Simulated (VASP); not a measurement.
Wanted: the native input for a VASP 6.6.1 run.

```
Task                   : single point
Functional             : r2SCAN
Potentials or basis    : VASP PAW PBE potentials, release 64 (Ag, Cl)
Cutoff                 : 550 eV
k mesh                 : 8 × 8 × 8
Occupations            : gaussian, width 0.05 eV
Spin                   : no spin polarisation
Dipole correction      : no
Further INCAR settings : ALGO = Normal; EDIFF = 1e-06; NBANDS = 16
```

Crystal: AgCl.

```
Ag Cl
1.0
     0.00000    2.77315    2.66222
     2.77315    0.00000    2.66222
     2.77315    2.77315    0.00000
Ag Cl
1 1
Direct
  0.50000 0.50000 0.50000
  0.00000 0.00000 0.00000
```

This cell differs from its parent crystal: strain +0.000 along x and y, -0.040 along z.

One way to write it, as run:

POSCAR

```
AgCl
1.0
    0.0000000000      2.7731500000      2.6622240000
    2.7731500000      0.0000000000      2.6622240000
    2.7731500000      2.7731500000      0.0000000000
Ag Cl
1 1
Direct
    0.5000000000      0.5000000000      0.5000000000
    0.0000000000      0.0000000000      0.0000000000
```

INCAR.step1

```
SYSTEM = AgCl
ALGO = Normal ; EDIFF = 1E-5
ENCUT = 550 ; GGA = PE
GGA_COMPAT = .FALSE. ; ISMEAR = 0
LASPH = .TRUE. ; LCHARG = .FALSE.
LREAL = .FALSE. ; LWAVE = .TRUE.
NBANDS = 16 ; NELM = 120
PREC = Accurate ; SIGMA = 0.05
```

INCAR.step2

```
SYSTEM = AgCl
ALGO = Normal ; EDIFF = 1E-6
ENCUT = 550 ; GGA_COMPAT = .FALSE.
ISIF = 2 ; ISMEAR = 0
ISTART = 1 ; LASPH = .TRUE.
LCHARG = .FALSE. ; LMIXTAU = .TRUE.
LREAL = .FALSE. ; LWAVE = .FALSE.
METAGGA = R2SCAN ; NBANDS = 16
NELM = 120 ; PREC = Accurate
SIGMA = 0.05
```

KPOINTS

```
k-points
0
G
  8 8 8
  0 0 0
```

Potentials or basis: VASP PAW PBE potentials, release 64 (Ag, Cl).

The run is started by

```console
$ cat potpaw_PBE.64/Ag/POTCAR potpaw_PBE.64/Cl/POTCAR > POTCAR
$ cp INCAR.step1 INCAR
$ mpirun -np 1 vasp_std > vasp.out
$ cp INCAR.step2 INCAR
$ mpirun -np 1 vasp_std > vasp.out
```

It gave:

| Quantity | Value |
| --- | --- |
| Pressure | 2.4 GPa |
| Band gap on the k mesh | 1.30 eV (least direct gap 3.85 eV) |

Caveat: the cell differs from its parent crystal (strain +0.000 along x and y, -0.040 along z); the PAW data sets were made with another functional, which shifts forces and pressure a little.

It took 110 s on 1 thread of Intel(R) Xeon(R) 6975P-C (Granite Rapids) (shared host), peak memory 0.19 GiB.
